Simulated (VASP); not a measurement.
Nd2Y2Cl:

```
Nd Y Cl
1.0
     2.75094   -4.36766    0.00000
     2.75094    4.36766    0.00000
     0.00000    0.00000    6.80057
Nd Y Cl
2 2 1
Direct
  0.50000 0.50000 0.50000
  0.50000 0.50000 0.00000
  0.22769 0.77231 0.50000
  0.77231 0.22769 0.50000
  0.00000 0.00000 0.50000
```

The cell was generated, and may not be a known phase.

- Program: VASP 6.6.1
- Task: relaxation of cell and atoms
- Functional: PBE
- Potentials or basis: VASP PAW PBE potentials, release 64 (Nd_3, Y_sv, Cl), 4f in core
- Cutoff: 500 eV
- k mesh: 4 × 4 × 3
- Occupations: gaussian, width 0.2 eV
- Spin: no spin polarisation

At the start: pressure 27.3 GPa; volume 32.68 Å³/atom.

Q: How do energy, volume and symmetry change on relaxing?

A: Over 17 steps the energy falls by 1773.7 meV/atom and the volume is 42.18 Å³/atom (+29.1 %); space group Cmmm (No. 65, to 0.1 Å) before and after.

Step by step:
```csv
step,energy change (eV),largest force (eV/Å),pressure (GPa),volume (Å³)
1,0.0000,7.7236,27.28,163.42
2,-5.4023,0.5423,-2.50,303.15
3,-5.8134,0.9044,-2.17,288.33
4,-6.1119,1.2053,-1.86,276.72
5,-6.8217,2.9640,1.15,218.73
6,-6.8189,2.8036,0.56,227.16
7,-7.6584,2.2183,-0.77,234.51
8,-8.1735,1.4430,-2.28,242.72
9,-8.2197,1.1677,-2.70,245.25
10,-8.7890,0.1145,-0.71,218.41
11,-8.7905,0.0213,-0.54,217.16
12,-8.8501,0.0946,-0.10,212.13
13,-8.8599,0.1400,0.19,209.46
14,-8.8600,0.1447,0.22,209.20
15,-8.8656,0.1565,-0.04,210.83
16,-8.8657,0.1579,-0.07,211.04
17,-8.8683,0.0341,-0.01,210.92
```

Final structure:
```
CELL_PARAMETERS angstrom
3.04440 -5.93757 0.00000
3.04440 5.93757 0.00000
0.00000 0.00000 5.83404
ATOMIC_POSITIONS crystal
Nd 0.50000 0.50000 0.50000
Nd 0.50000 0.50000 0.00000
Y 0.21674 0.78326 0.50000
Y 0.78326 0.21674 0.50000
Cl 0.00000 0.00000 0.50000
```

Caveat: the volume moved by over 15 % at a fixed basis, so the end points are rough; the run has no spin polarisation; the relaxation stopped at a loose force limit of 0.08 eV/Å, so its end isn't a converged minimum.

Run time: the PBE cell relaxation behind this (5 atoms in its input) took 11 min of wall time on one MPI rank of Intel Xeon 6975P-C (Granite Rapids). Launch command: `mpirun -np 1 vasp_std > vasp.out`. The host was shared with other jobs, which can slow a run.
